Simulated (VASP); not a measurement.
Set up this calculation in VASP 6.6.1, as the native input.

| Quantity | Value |
| --- | --- |
| Task | single point |
| Functional | PBEsol |
| Potentials or basis | VASP PAW PBE potentials, release 64 (Rh_pv) |
| Cutoff | 520 eV |
| k mesh | 18 × 18 × 6 |
| Occupations | gaussian, width 0.15 eV |
| Spin | no spin polarisation |
| Dipole correction | no |
| Further INCAR settings | ALGO = Fast; EDIFF = 1e-06; NBANDS = 38 |

The structure of Rh lies in POSCAR:

```
Rh
1.0
    2.6221000000      0.0000000000      0.0000000000
   -1.3110500000      2.2708052113      0.0000000000
    0.0000000000      0.0000000000      8.9602000000
Rh
4
Direct
    0.0000000000      0.0000000000      0.0000000000
    0.3333333333      0.6666666667      0.2500000000
    0.0000000000      0.0000000000      0.5000000000
    0.6666666667      0.3333333333      0.7500000000
```

This isn't the form of Rh at room conditions, which is fcc.

The input as run:

INCAR

```
SYSTEM = Rh
ALGO = Fast
EDIFF = 1E-6
ENCUT = 520
GGA = PS
ISIF = 2
ISMEAR = 0
LASPH = .True.
LCHARG = .True.
LELF = .True.
LREAL = .False.
LVHAR = .True.
LWAVE = .False.
NBANDS = 38
NELM = 100
PREC = Accurate
SIGMA = 0.15
```

KPOINTS

```
k-points
0
Gamma
  18 18 6
  0 0 0
```

Potentials or basis: VASP PAW PBE potentials, release 64 (Rh_pv).

Launch:

```console
$ cat potpaw_PBE.64/Rh_pv/POTCAR > POTCAR
$ mpirun -np 1 vasp_std > vasp.out
```

It gave:

```json
{
  "Pressure": "5.0 GPa",
  "Band gap on the k mesh": "zero (bands 30 and 31 overlap by 2.15 eV)"
}
```

Caveat: the stress differs along the axes, from -7 to 11 GPa; the PAW data sets were made with another functional, which shifts forces and pressure a little.

It took 4.6 min on 1 thread of Intel(R) Xeon(R) Platinum 8259CL CPU @ 2.50GHz (Skylake/Cascade Lake), with other jobs on the host, peak memory 0.32 GiB.
